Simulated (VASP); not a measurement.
Here is a VASP 6.6.1 calculation.

File INCAR:

```
PREC = Accurate
ENCUT = 500
EDIFF = 1E-6
ISMEAR = -1
SIGMA = 0.08
LREAL = F
LASPH = T
NELM = 120
ALGO = Normal
ISIF = 2
LWAVE = F
LCHARG = F
NBANDS = 17
GGA_COMPAT = F
```

The input KPOINTS:

```
regular mesh
0
Gamma
  13 13 13
```

POSCAR

```
SnTe
1.0
    0.0000000000      2.5543598004      2.5543598004
    2.5543598004      0.0000000000      2.5543598004
    2.5543598004      2.5543598004      0.0000000000
Sn Te
1 1
Direct
    0.0000000000      0.0000000000      0.0000000000
    0.5000000000      0.5000000000      0.5000000000
```

Potentials or basis: VASP PAW LDA potentials, release 64 (Sn_d, Te).

The run is started by

```console
$ cat potpaw_LDA.64/Sn_d/POTCAR potpaw_LDA.64/Te/POTCAR > POTCAR
$ mpirun -np 1 vasp_std > vasp.out
```

(1) Estimate the pressure.

Results:

(1) 116.4 GPa.

Caveat: the cell stands under pressure.

Timing: the LDA single point behind this (2 atoms in its input) took 29 s on one MPI rank of Intel Xeon 8481C. The host was shared with other jobs.
